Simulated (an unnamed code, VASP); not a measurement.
One calculation of Si3N4, two programs

```
Si N
1.0
     7.78090    0.00000    0.00000
    -3.89045    6.73846    0.00000
     0.00000    0.00000    5.64070
Si N
12 16
Direct
  0.08237 0.51196 0.69029
  0.48804 0.57041 0.69029
  0.42959 0.91763 0.69029
  0.51196 0.08237 0.19029
  0.57041 0.48804 0.19029
  0.91763 0.42959 0.19029
  0.25353 0.16751 0.48294
  0.83249 0.08602 0.48294
  0.91398 0.74647 0.48294
  0.16751 0.25353 0.98294
  0.08602 0.83249 0.98294
  0.74647 0.91398 0.98294
  0.00000 0.00000 0.48380
  0.00000 0.00000 0.98380
  0.33333 0.66667 0.63289
  0.66667 0.33333 0.13289
  0.65569 0.61010 0.46313
  0.38990 0.04559 0.46313
  0.95441 0.34431 0.46313
  0.61010 0.65569 0.96313
  0.04559 0.38990 0.96313
  0.34431 0.95441 0.96313
  0.31547 0.31871 0.72954
  0.68129 0.99677 0.72954
  0.00323 0.68453 0.72954
  0.31871 0.31547 0.22954
  0.99677 0.68129 0.22954
  0.68453 0.00323 0.22954
```

Alike in both runs: task electric field gradients; functional r2SCAN; k mesh 4 × 4 × 4; occupations fermi-dirac, width 0.02 eV; no spin polarisation.

|  | VASP | unnamed code |
| --- | --- | --- |
| version | VASP 6.6.1 | unnamed code |
| potentials or method | VASP PAW PBE potentials, release 64 (Si, N) | plane-wave PAW, scalar-relativistic |
| plane-wave cutoff (eV) | 520 | 500 |
| valence electrons in the cell | 128 | 128 |

The unnamed code gave:

```
gap on the k mesh at the Fermi level (eV)                     : 5.29
pressure (GPa)                                                : -3.0
traceless stress, the component that is largest in VASP (GPa) : -0.08
rms of the force components (eV/Å)                            : 0.047
size of Vzz on the site where it differs most (V/Å²)          : 38.0
```

Task: Which values does VASP return?

Result: gap on the k mesh at the Fermi level (eV): 5.29; pressure (GPa): -3.1; traceless stress, the component that is largest in VASP (GPa): -0.11; rms of the force components (eV/Å): 0.048; size of Vzz on the site where it differs most (V/Å²): 35.0.

VASP's potentials were made for PBE, not for r2SCAN. Atom by atom the forces differ by 0.004 eV/Å (rms over components).

Run times:

|  | VASP | unnamed code |
| --- | --- | --- |
| wall time | not given | 44 s |
| run on | 1 core | 1 thread |
| processor | AMD EPYC 9R45 (Zen 5) | not recorded |
| launch command | `mpirun -np 1 vasp_std > vasp.out` | `dft run input.yaml --threads 1 --pin off --max-ram 2560MiB --backend cpu --events-out ev --progress --plain --runs-dir out` |

Each run was timed once on a shared host, so it is rough. A time includes anything else that the run computed. The unnamed code was a development build.
